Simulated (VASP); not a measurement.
## Ag: single point with PBEsol

The system is Ag.

```
Ag
1.0
     2.67472    0.00000    0.00000
    -1.33736    2.31638    0.00000
     0.00000    0.00000    4.37673
Ag
2
Direct
  0.33333 0.66667 0.25000
  0.66667 0.33333 0.75000
```

This isn't the form of Ag at room conditions, which is fcc.

```json
{
  "Program": "VASP 6.6.1",
  "Task": "single point",
  "Functional": "PBEsol",
  "Potentials or basis": "VASP PAW PBE potentials, release 64 (Ag)",
  "Cutoff": "500 eV",
  "k mesh": "16 × 16 × 9",
  "Occupations": "fermi-dirac, width 0.1 eV",
  "Spin": "no spin polarisation",
  "Dipole correction": "no",
  "Further INCAR settings": "ALGO = Normal; EDIFF = 1e-06; NBANDS = 18"
}
```

- Pressure: 43.4 GPa
- Band gap on the k mesh: zero (bands 11 and 12 overlap by 7.68 eV)

Levels at points of the mesh, in eV from the Fermi level:
| k point | band 9 | band 10 | band 11 | band 12 | band 13 | band 14 |
| --- | --- | --- | --- | --- | --- | --- |
| (0.00, 0.00, 0.00) | -4.80 | -3.29 | -3.29 | -1.20 | 4.98 | 16.02 |
| (0.50, 0.00, 0.00) | -2.99 | -2.86 | 0.08 | 2.16 | 7.99 | 8.20 |

Run time: 25 s on 1 thread of Intel Xeon 8481C, with other jobs on the host, peak memory 0.18 GiB.

Caveat: the cell stands under pressure; the PAW data sets were made with another functional, which shifts forces and pressure a little.
